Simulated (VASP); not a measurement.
# Ru (P6_3/mmc) in VASP: single point with r2SCAN

Aim: the single point of Ru with r2SCAN.

Program: VASP 6.6.1. These are calculated values, not measurements. Logs are shortened: lines on timing, memory, paths and dates and some standing lists are left out, and cuts for length are marked.

## Step 1: The cell of the first run

The structure is hexagonal, space group P6_3/mmc (No. 194). Conventional cell: a = 2.704 Å, b = 2.704 Å, c = 4.268 Å, α = 90.00°, β = 90.00°, γ = 120.00°. Ru (site symmetry -6m2) has 12 Ru at 2.64 to 2.70 Å within 3.5 Å.

## Step 2: Single point, r2SCAN

The input, POSCAR:

```
Ru
1.0
    2.7036784610      0.0000000000      0.0000000000
   -1.3518392305      2.3414542309      0.0000000000
    0.0000000000      0.0000000000      4.2678925381
Ru
2
Direct
    0.3333333333      0.6666666667      0.2500000000
    0.6666666667      0.3333333333      0.7500000000
```

The input, INCAR.step1:

```
SYSTEM = Ru
PREC = Accurate
ENCUT = 550
ISMEAR = 0
SIGMA = 0.1
LREAL = .False.
LASPH = .True.
NELM = 120
NBANDS = 21
GGA = PE
ALGO = Normal
EDIFF = 1E-5
LWAVE = .True.
LCHARG = .False.
GGA_COMPAT = .False.
```

The input, INCAR.step2:

```
SYSTEM = Ru
PREC = Accurate
ENCUT = 550
EDIFF = 1E-6
ISMEAR = 0
SIGMA = 0.1
LREAL = .False.
LASPH = .True.
NELM = 120
ALGO = Normal
ISIF = 2
LWAVE = .False.
LCHARG = .True.
METAGGA = R2SCAN
LMIXTAU = .True.
LELF = .True.
LVHAR = .True.
NBANDS = 21
ISTART = 1
GGA_COMPAT = .False.
```

The input, KPOINTS:

```
Automatic mesh
0
Gamma
  18 18 10
  0 0 0
```

Potentials or basis: VASP PAW PBE potentials, release 64 (Ru_pv).

On the command line:

```bash
$ cat potpaw_PBE.64/Ru_pv/POTCAR > POTCAR
$ cp INCAR.step1 INCAR
$ mpirun -np 1 vasp_std > vasp.out
$ cp INCAR.step2 INCAR
$ mpirun -np 1 vasp_std > vasp.out
```

OUTCAR:

```text
SYSTEM = Ru
   PREC = Accurate
   ENCUT = 550
   EDIFF = 1E-6
   ISMEAR = 0
   LREAL = .False.
   LASPH = .True.
   NELM = 120
   ISIF = 2
   METAGGA = R2SCAN
   ISTART = 1

 ion  position               nearest neighbor table
   1  0.333  0.667  0.250-   2 2.64   2 2.64   2 2.64   2 2.64   2 2.64   2 2.64
   2  0.667  0.333  0.750-   1 2.64   1 2.64   1 2.64   1 2.64   1 2.64   1 2.64

  LATTYP: Found a hexagonal cell.
 ALAT       =     2.7036784610
 C/A-ratio  =     1.5785503342

  Lattice vectors:

 A1 = (   2.7036784610,   0.0000000000,   0.0000000000)
 A2 = (  -1.3518392305,   2.3414542309,   0.0000000000)
 A3 = (   0.0000000000,   0.0000000000,   4.2678925381)

Analysis of symmetry for initial positions (statically):
=====================================================================
 Subroutine PRICEL returns:
 Original cell was already a primitive cell.

 Routine SETGRP: Setting up the symmetry group for a
 hexagonal supercell.

 Subroutine GETGRP returns: Found 24 space group operations
 (whereof 12 operations were pure point group operations)
 out of a pool of 24 trial point group operations.

The static configuration has the point symmetry D_3d.
 The point group associated with its full space group is D_6h.

Analysis of symmetry for dynamics (positions and initial velocities):
=====================================================================
 Subroutine PRICEL returns:
 Original cell was already a primitive cell.

 Routine SETGRP: Setting up the symmetry group for a
 hexagonal supercell.

 Subroutine GETGRP returns: Found 24 space group operations
 (whereof 12 operations were pure point group operations)
 out of a pool of 24 trial point group operations.

The dynamic configuration has the point symmetry D_3d.
 The point group associated with its full space group is D_6h.

 Subroutine INISYM returns: Found 24 space group operations
 (whereof 12 operations are pure point group operations),
 and found     1 'primitive' translations

----------------------------------------------------------------------------------------

                                     Primitive cell

  volume of cell :      27.0181

  direct lattice vectors                    reciprocal lattice vectors
     2.703678461  0.000000000  0.000000000     0.369866467  0.213542504  0.000000000
    -1.351839230  2.341454231  0.000000000     0.000000000  0.427085008  0.000000000
     0.000000000  0.000000000  4.267892538     0.000000000  0.000000000  0.234307680

  length of vectors
     2.703678461  2.703678461  4.267892538     0.427085008  0.427085008  0.234307680

  position of ions in fractional coordinates (direct lattice)
     0.333333333  0.666666667  0.250000000
     0.666666667  0.333333333  0.750000000

  ion indices of the primitive-cell ions
   primitive index   ion index
                 1           1
                 2           2

----------------------------------------------------------------------------------------

 KPOINTS: Automatic mesh

Automatic generation of k-mesh.
 Grid dimensions read from file:
 generate k-points for:   18   18   10

 Generating k-lattice:

  Cartesian coordinates                     Fractional coordinates (reciprocal lattice)
     0.020548137  0.011863472  0.000000000     0.055555556  0.000000000  0.000000000
     0.000000000  0.023726945  0.000000000     0.000000000  0.055555556  0.000000000
     0.000000000  0.000000000  0.023430768     0.000000000  0.000000000  0.100000000

  Length of vectors
     0.023726945  0.023726945  0.023430768

  Shift w.r.t. Gamma in fractional coordinates (k-lattice)
     0.000000000  0.000000000  0.000000000

 Subroutine IBZKPT returns following result:
 ===========================================

 Found    222 irreducible k-points:

 Following reciprocal coordinates:
            Coordinates               Weight
  0.000000  0.000000  0.000000      1.000000
  0.055556 -0.000000  0.000000      6.000000
  0.111111 -0.000000  0.000000      6.000000
  0.166667 -0.000000  0.000000      6.000000
  0.222222 -0.000000  0.000000      6.000000
  0.277778 -0.000000  0.000000      6.000000
[... 16 lines left out ...]
  0.333333  0.111111  0.000000     12.000000
  0.388889  0.111111  0.000000     12.000000
 [... further k-points ...]
   k-points           NKPTS =    222   k-points in BZ     NKDIM =    222   number of bands    NBANDS=     21
   number of dos      NEDOS =    301   number of ions     NIONS =      2
   total plane-waves  NPLWV =  20736
   dimension x,y,z NGX =    24 NGY =   24 NGZ =   36
   dimension x,y,z NGXF=    48 NGYF=   48 NGZF=   72
   ions per type =               2
   NGX,Y,Z   is equivalent  to a cutoff of  14.76, 14.76, 14.02 a.u.
   NGXF,Y,Z  is equivalent  to a cutoff of  29.51, 29.51, 28.05 a.u.
 SYSTEM =  Ru
   PREC   = accura    normal or accurate (medium, high low for compatibility)
   ISTART =      1    job   : 0-new  1-cont  2-samecut
   ICHARG =      0    charge: 1-file 2-atom 10-const
   ISPIN  =      1    spin polarized calculation?
   LNONCOLLINEAR =      F non collinear calculations
   LSORBIT =      F    spin-orbit coupling
   LASPH  =      T    aspherical Exc in radial PAW
   ENCUT  =  550.0 eV  40.42 Ry    6.36 a.u.   5.17  5.17  8.16*2*pi/ulx,y,z
   NELM   =    120;   NELMIN=  2; NELMDL=  0     # of ELM steps
   EDIFF  = 0.1E-05   stopping-criterion for ELM
   LREAL  =      F    real-space projection
   EDIFFG = 0.1E-04   stopping-criterion for IOM
   NSW    =      0    number of steps for IOM
   IBRION =     -1    ionic relax: 0-MD 1-quasi-New 2-CG
   NFREE  =      0    steps in history (QN), initial steepest desc. (CG)
   ISIF   =      2    stress and relaxation
   ISYM   =      2    0-nonsym 1-usesym 2-fastsym
   POTIM  = 0.5000    time-step for ionic-motion
   TEBEG  =    0.0;   TEEND  =   0.0 temperature during run
   PSTRESS=    0.0 pullay stress
   NELECT =      28.0000    total number of electrons
   NUPDOWN=      -1.0000    fix difference up-down
   EMIN   =  10.00;   EMAX   =-10.00  energy-range for DOS
   EFERMI =   0.00;   METHOD = LEGACY
   ISMEAR =     0;   SIGMA  =   0.10  broadening in eV -4-tet -1-fermi 0-gaus
   EFERMI_NEDOS =   21; number of points for ismear=-14 and -15
   IALGO  =     38    algorithm
   IMIX   =      4    mixing-type and parameters
     AMIX     =   0.40;   BMIX     =  1.00
     AMIX_MAG =   1.60;   BMIX_MAG =  1.00
  volume/ion in A,a.u.               =      13.51        91.16
  Fermi-wavevector in a.u.,A,eV,Ry     =   1.656696  3.130701 37.343109  2.744641
  Thomas-Fermi vector in A             =   2.744576
   LORBIT       =      0    0 simple, 1 ext, 2 COOP (PROOUT), +10 PAW based schemes
   METAGGA = R2SCAN    functional components
   LHFCALC =     F    Hartree Fock is set to
   AEXX    =    0.0000 exact exchange contribution
   IVDW    =     0    specifies the selected vdW correction
   LEPSILON=     F    determine dielectric tensor
   LRPA    =     F    only Hartree local field effects (RPA)
 non-spin polarized calculation
 Gauss-broadening in eV      SIGMA  =   0.10
  energy-cutoff  :      550.00
  volume of cell :       27.02
 maximum number of plane-waves:       808
 NGX is ok and might be reduce to    24

 number of electron      28.0000000 magnetization

 Free energy of the ion-electron system (eV)
  ---------------------------------------------------
  ext. energy  EPLUGINS =         0.00000000
  ---------------------------------------------------
  free energy    TOTEN  =       -50.85849803 eV

  energy without entropy =      -50.84967265  energy(sigma->0) =      -50.85408534

 E-fermi :  12.8125     XC(G=0): -15.4429

 val. band max:       12.8115545461   @ k =   0.1667   0.1111   0.3000
 cond. band min:      12.8353281114   @ k =   0.0556  -0.0000   0.1000
 fundamental gap:      0.0237735653
 Fermi energy:        12.8125005097

 k-point     1 :       0.0000    0.0000    0.0000
  band No.  band energies     occupation
      1     -32.2888      2.00000
      2     -31.2652      2.00000
      3     -31.2652      2.00000
      4     -31.0770      2.00000
      5     -31.0770      2.00000
      6     -31.0286      2.00000
[... 13 lines left out ...]
     20      21.2308      0.00000
     21      23.7505      0.00000

 k-point     2 :       0.0556   -0.0000    0.0000
  band No.  band energies     occupation
      1     -32.2772      2.00000
      2     -31.2897      2.00000
      3     -31.2735      2.00000
      4     -31.1028      2.00000
      5     -31.0803      2.00000
      6     -31.0340      2.00000
[... 13 lines left out ...]
     20      21.2307      0.00000
     21      23.7321      0.00000

 k-point     3 :       0.1111   -0.0000    0.0000
  band No.  band energies     occupation
      1     -32.2431      2.00000
      2     -31.3605      2.00000
      3     -31.2971      2.00000
      4     -31.1762      2.00000
      5     -31.0900      2.00000
      6     -31.0502      2.00000
[... 13 lines left out ...]
     20      21.2307      0.00000
     21      23.6732      0.00000

 k-point     4 :       0.1667   -0.0000    0.0000
  band No.  band energies     occupation
      1     -32.1885      2.00000
      2     -31.4690      2.00000
      3     -31.3323      2.00000
      4     -31.2866      2.00000
      5     -31.1058      2.00000
      6     -31.0773      2.00000
[... 13 lines left out ...]
     20      21.2308      0.00000
     21      23.5724      0.00000

 k-point     5 :       0.2222   -0.0000    0.0000
  band No.  band energies     occupation
      1     -32.1169      2.00000
      2     -31.6020      2.00000
      3     -31.4186      2.00000
      4     -31.3742      2.00000
      5     -31.1261      2.00000
      6     -31.1152      2.00000
[... 13 lines left out ...]
     20      21.2307      0.00000
     21      23.4439      0.00000
[... 382 lines left out ...]
     20      21.8672      0.00000
     21      23.3912      0.00000

 k-point    22 :       0.2778    0.1111    0.0000
  band No.  band energies     occupation
      1     -31.9170      2.00000
      2     -31.8615      2.00000
      3     -31.7136      2.00000
      4     -31.4723      2.00000
      5     -31.2360      2.00000
      6     -31.2260      2.00000
[... 13 lines left out ...]
     20      23.2598      0.00000
     21      23.3124      0.00000

 k-point    23 :       0.3333    0.1111    0.0000
  band No.  band energies     occupation
      1     -31.9627      2.00000
      2     -31.8308      2.00000
      3     -31.7814      2.00000
      4     -31.5238      2.00000
      5     -31.2960      2.00000
      6     -31.2489      2.00000
[... 13 lines left out ...]
     20      22.2656      0.00000
     21      24.2624      0.00000

 k-point    24 :       0.3889    0.1111    0.0000
  band No.  band energies     occupation
      1     -32.0284      2.00000
      2     -31.8256      2.00000
      3     -31.7608      2.00000
      4     -31.5568      2.00000
      5     -31.3489      2.00000
      6     -31.2638      2.00000
[... 13 lines left out ...]
     20      21.2308      0.00000
     21      24.6114      0.00000

 [... further k-points ...]
[... 5 lines left out ...]
  --------------------------------------------------------------------------------------
  -------------------------------------------------------------------------------------
  Total        0.1672799      0.1672799      0.1923122      0.0000000      0.0000000     -0.0000000
  in kB        9.9197385      9.9197385     11.4041607      0.0000000      0.0000000     -0.0000000
  external PRESSURE =      10.4145459 kB  Pullay stress =       0.0000000 kB

 VOLUME and BASIS-vectors are now :
 -----------------------------------------------------------------------------
  energy-cutoff  :      550.00
  volume of cell :       27.02
      direct lattice vectors                 reciprocal lattice vectors
     2.703678461  0.000000000  0.000000000     0.369866467  0.213542504  0.000000000
    -1.351839230  2.341454231  0.000000000     0.000000000  0.427085008  0.000000000
     0.000000000  0.000000000  4.267892538     0.000000000  0.000000000  0.234307680

 POSITION                                       TOTAL-FORCE (eV/Angst)
 -----------------------------------------------------------------------------------
     -0.00000      1.56097      1.06697        -0.000000      0.000000      0.000000
      1.35184      0.78048      3.20092         0.000000     -0.000000      0.000000
 -----------------------------------------------------------------------------------
    total drift:                                0.000000     -0.000000      0.000000

  FREE ENERGIE OF THE ION-ELECTRON SYSTEM (eV)
  ---------------------------------------------------
  free  energy   TOTEN  =       -50.8584980338 eV

  energy  without entropy=      -50.8496726515  energy(sigma->0) =      -50.85408534
```

It took 6.5 min on 1 thread of Intel Xeon (Emerald Rapids), shared host; peak memory 0.24 GiB.

Results:

```yaml
Free_energy: -50.8585 eV
Pressure: 1.0 GPa
Band_gap_on_the_k_mesh: zero (bands 14 and 15 overlap by 3.28 eV)
```

Stress tensor (GPa, compression positive):
```
0.99 0.00 0.00
0.00 0.99 0.00
0.00 0.00 1.14
```

Levels at points of the mesh, in eV from the Fermi level:
| k point | band 12 | band 13 | band 14 | band 15 | band 16 | band 17 |
| --- | --- | --- | --- | --- | --- | --- |
| (0.00, 0.00, 0.00) | -2.00 | -2.00 | -1.48 | -1.48 | 1.25 | 1.25 |
| (0.50, 0.00, 0.00) | -1.88 | -1.57 | 1.49 | 1.93 | 2.02 | 4.27 |
| (0.00, 0.00, 0.50) | -2.90 | -2.82 | -2.82 | 0.58 | 0.58 | 0.58 |
| (0.50, 0.00, 0.50) | -1.12 | 0.47 | 0.47 | 1.76 | 1.76 | 3.57 |

Caveat: the PAW data sets were made with another functional, which shifts forces and pressure a little.

The gap in the log of VASP goes by the Fermi energy; the results here count the filled bands.